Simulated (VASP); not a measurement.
A run of VASP 6.6.1 is set up as follows.

INCAR

```
SYSTEM = Te
  PREC = Accurate
  ENCUT = 500
  EDIFF = 1E-6
  ISMEAR = -1
  SIGMA = 0.03
  LREAL = .FALSE.
  LASPH = .TRUE.
  NELM = 120
  ALGO = Normal
  ISIF = 2
  LWAVE = .FALSE.
  LCHARG = .TRUE.
  GGA = PE
  LELF = .TRUE.
  LVHAR = .TRUE.
  NBANDS = 9
  GGA_COMPAT = .FALSE.
```

File KPOINTS:

```
regular mesh
0
G
  11 11 11
  0 0 0
```

Contents of POSCAR:

```
Te
1.0
    3.2628070856      0.0000000000      0.0000000000
    0.0000000000      3.2628070856      0.0000000000
    0.0000000000      0.0000000000      3.2628070856
Te
1
Direct
    0.0000000000      0.0000000000      0.0000000000
```

Potentials or basis: VASP PAW PBE potentials, release 64 (Te).

The run is started by

```console
$ cat potpaw_PBE.64/Te/POTCAR > POTCAR
$ mpirun -np 1 vasp_std > vasp.out
```

**Question.** What does it give for the band gap on the k mesh?

**Answer.** Zero (bands 3 and 4 overlap by 4.99 eV).

**Question.** What does it give for the pressure?

**Answer.** -2.6 GPa.

Caveat: spin-orbit coupling is left out, which moves the levels of the heavy elements.

The PBE single point behind this took 12 s of wall time on one MPI rank of Intel Xeon 8259CL. The host was shared, so the time is rough.
